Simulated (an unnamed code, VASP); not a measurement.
**One calculation of Hf2Pd2Se2Br2O3, two programs**

```
CELL_PARAMETERS angstrom
5.87194 0.00000 0.00000
-2.93596 5.08525 0.00000
0.00000 0.00000 8.69268
ATOMIC_POSITIONS crystal
Hf 0.33333 0.66667 0.54201
Hf 0.66667 0.33333 0.54201
Pd 0.33333 0.66667 0.12880
Pd 0.66667 0.33333 0.12880
Se 0.33333 0.66667 0.85572
Se 0.66667 0.33333 0.85572
Br 0.00000 0.00000 0.13895
Br 0.00000 0.00000 0.65384
O 0.50000 0.00000 0.42963
O 0.00000 0.50000 0.42963
O 0.50000 0.50000 0.42963
```

Change from the starting cell: volume scaled by 1.06.

Alike in both runs: task single point; functional PBE; k mesh 4 × 4 × 2; occupations fermi-dirac, width 0.05 eV; no spin polarisation.

|  | VASP | unnamed code |
| --- | --- | --- |
| version | VASP 6.6.1 | unnamed code |
| potentials or method | VASP PAW PBE potentials, release 64 (Hf_pv, Pd, Se, Br, O), cutoff 520 eV | all-electron LAPW, scalar-relativistic |

The unnamed code gave:

- gap on the k mesh at the Fermi level (eV): none
- pressure (GPa): -4.0
- traceless stress, the component that is largest in VASP (GPa): -0.67
- rms of the force components (eV/Å): 0.422

Problem. Which values does VASP return?

Solution. gap on the k mesh at the Fermi level (eV): none; pressure (GPa): -4.4; traceless stress, the component that is largest in VASP (GPa): -0.63; rms of the force components (eV/Å): 0.475.

Atom by atom the forces differ by 0.058 eV/Å (rms over components). A gap of «none» marks a metal or a gap that the smearing closes. The unnamed code ran all-electron here, and VASP with PAW potentials.

The k mesh is coarse, so the values compare programs but aren't converged. Spin-orbit coupling is off throughout. Noted on the unnamed code's run: the k mesh is thin for a metal, which can move the energy by tens of meV per atom.

Time and hardware:

- unnamed code: 73 s of wall time on 8 threads of an Intel Xeon Platinum 8375C (Ice Lake), started by `dft run input.yaml --threads 8 --pin off --max-ram 24576MiB --backend cpu --events-out ev --progress --plain --runs-dir out`.

Each run was timed once on a host shared with other jobs, which can slow it. A time includes anything else that the run computed. The unnamed code was a development build.
